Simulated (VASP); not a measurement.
A run of VASP 6.6.1 is set up as follows.

File INCAR:

```
SYSTEM = HF
ALGO     = Normal         ! electronic algorithm
EDIFF    = 1E-6           ! SCF threshold, eV
ENCUT    = 520            ! plane-wave cutoff, eV
GGA      = PE             ! functional
GGA_COMPAT= .False.      
ISIF     = 2              ! what is computed and relaxed
ISMEAR   = -1             ! smearing method
IVDW     = 12             ! dispersion correction
LASPH    = .True.         ! aspherical terms in the spheres
LCHARG   = .False.        ! write CHGCAR
LREAL    = .False.        ! projectors in reciprocal space
LWAVE    = .False.        ! write WAVECAR
NBANDS   = 56             ! bands
NELM     = 120            ! most SCF steps
PREC     = Accurate       ! precision mode
SIGMA    = 0.02           ! smearing width, eV
```

The input KPOINTS:

```
k-points
0
Gamma
  1 1 1
  0 0 0
```

File POSCAR:

```
HF
1.0
    7.6174120000      0.0000000000      0.0000000000
    0.0000000000      7.6174120000      0.0000000000
    0.0000000000      0.0000000000      7.6174120000
F H
10 10
Direct
    0.0511853632      0.3073878635      0.1326172196
    0.5255459466      0.7030209210      0.8422545610
    0.3191110052      0.5471674632      0.0590620541
    0.7305630836     -0.0128390062      0.1429225569
   -0.0107385553      0.9758432391      1.0089909801
    0.5278564426      0.4259845732      0.4758308990
    0.3947534937      0.1245829949      0.3732238718
    0.2682013261      0.1275892652      0.9028131864
    0.6497351069      0.7535105099      0.4275599114
    0.4684924486      0.0166985848      0.6887247270
    0.1334836556      0.3866405020      0.0851076455
    0.5572627554      0.7520927055      0.7334118202
    0.3793676908      0.6203156663     -0.0333577861
    0.8450901697      0.0017459998      0.1026464106
    0.0993644561      1.0342751580      0.9904282452
    0.5285916004      0.5413255841      0.5090048956
    0.3982717490      0.2609678983      0.3870474644
    0.3509984756      0.1027120497      0.8121262182
    0.6885409375      0.8406267115      0.3497644607
    0.4638583288      0.0745922631      0.5715458216
```

Potentials or basis: VASP PAW PBE potentials, release 64 (F, H).

Command:

```console
$ cat potpaw_PBE.64/F/POTCAR potpaw_PBE.64/H/POTCAR > POTCAR
$ mpirun -np 1 vasp_gam > vasp.out
```

Task: Estimate the dispersion energy per atom.

Result: -0.015 eV.

Task: What does it give for the largest force?

Result: 3.542 eV/Å.

Task: Estimate the pressure.

Result: 0.0 GPa.

Forces on the atoms (eV/Å):
```
F   -0.160 -0.025  0.174
F    0.164 -0.312  0.122
F    0.722  1.091 -1.350
F   -3.053 -0.406  1.749
F    1.322 -0.618 -0.850
F   -0.180 -2.055 -0.339
F    0.175  3.055  0.900
F   -0.756  0.533  0.868
F   -0.282 -0.499  0.875
F    0.404  0.501 -1.222
H    0.311  0.264 -0.112
H   -0.038  0.486 -0.137
H   -0.919 -1.266  1.454
H    1.474  0.324 -0.491
H    0.233  0.385 -0.164
H    0.076  1.811  0.047
H    0.139 -2.852 -0.470
H    0.389 -0.527 -0.307
H    0.223  0.726 -1.023
H   -0.248 -0.618  0.276
```

Caveat: the k points lie up to 0.82 Å⁻¹ apart, too coarse for converged energies, forces and pressures.

The PBE+D3(BJ) single point behind this (20 atoms in its input) took 97 s on one MPI rank of Intel Xeon 8259CL. The host was shared with other jobs.
